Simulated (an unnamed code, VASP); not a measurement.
**AlFe3B: VASP beside the unnamed code**

The input INCAR:

```
PREC = Accurate ; ENCUT = 520
EDIFF = 1E-6 ; ISMEAR = 0
SIGMA = 0.1 ; LREAL = F
LASPH = T ; NELM = 150
ALGO = Normal ; ISIF = 2
LWAVE = F ; LCHARG = F
ISPIN = 2 ; MAGMOM = -0.13 1.52 1.52 1.52 -0.12
LORBIT = 11 ; LMAXMIX = 4
GGA = PE ; NBANDS = 27
```

File KPOINTS:

```
regular mesh
0
Gamma
  10 10 10
```

Contents of POSCAR:

```
AlFe3B
1.0
    3.8223220000      0.0000000000      0.0000000000
    0.0000000000      3.8223220000      0.0000000000
    0.0000000000      0.0000000000      3.8223220000
Al Fe B
1 3 1
Direct
    0.5000000000      0.5000000000      0.5000000000
    0.5000000000      0.0000000000      0.0000000000
    0.0000000000      0.5000000000      0.0000000000
    0.0000000000      0.0000000000      0.5000000000
    0.0000000000      0.0000000000      0.0000000000
```

Input for the unnamed code:

```yaml
crystal:
  lattice:
    - [3.822322, 0.0, 0.0]
    - [0.0, 3.822322, 0.0]
    - [0.0, 0.0, 3.822322]
  atoms:
    - { symbol: Al, position: [0.5, 0.5, 0.5], spin: -0.13 }
    - { symbol: Fe, position: [0.5, 0.0, 0.0], spin: 1.52 }
    - { symbol: Fe, position: [0.0, 0.5, 0.0], spin: 1.52 }
    - { symbol: Fe, position: [0.0, 0.0, 0.5], spin: 1.52 }
    - { symbol: B, position: [0.0, 0.0, 0.0], spin: -0.12 }
basis:
  ecutwfc: 420
kpoints:
  mp_grid: { grid: [10, 10, 10] }
hamiltonian:
  xc: pbe
scf:
  occupations: { method: gaussian, width: 0.1 }
output:
  forces: true
  stress: true
  eigenvalues: true
  populations: true
  write_density: true
  write_potential: true
  elf: true
  volumetric_format: npy
magnetization:
  spin_polarized: true
```

Alike in both runs: task single point; functional PBE; k mesh 10 × 10 × 10; occupations gaussian, width 0.1 eV; collinear spin.

```csv
,VASP,unnamed code
version,VASP 6.6.1,unnamed code
potentials or method,"VASP PAW PBE potentials, release 64 (Al, Fe, B)","scalar-relativistic, plane waves, PAW"
plane-wave cutoff (eV),520,420
valence electrons in the cell,30,54
```

The unnamed code gave:

- gap on the k mesh at the Fermi level (eV): none
- pressure (GPa): -1.3
- net moment per atom (μB): 0.82
- size of the moment on the site where the two differ most (μB): 1.38

Estimate VASP's values.

gap on the k mesh at the Fermi level (eV): none; pressure (GPa): -0.8; net moment per atom (μB): 0.82; size of the moment on the site where the two differ most (μB): 1.48.

Site moments also hang on the region over which each program counts them. A gap of «none» marks a metal or a gap that the smearing closes. The functional is the same, so the differences come from potentials, cutoffs and numerics. VASP's potentials hold 30 valence electrons a cell and the unnamed code's 54, so a difference there can come from the potentials and not from the codes.

Cost of the runs:

- unnamed code: 26 s of wall time on 1 thread of an Arm Neoverse V1, started by `dft run input.yaml --threads 1 --pin off --max-ram 2560MiB --backend cpu --events-out ev --progress --plain --runs-dir out`.

Each run was timed once on a host shared with other jobs, which can slow it. A time includes anything else that the run computed. The unnamed code was a development build.
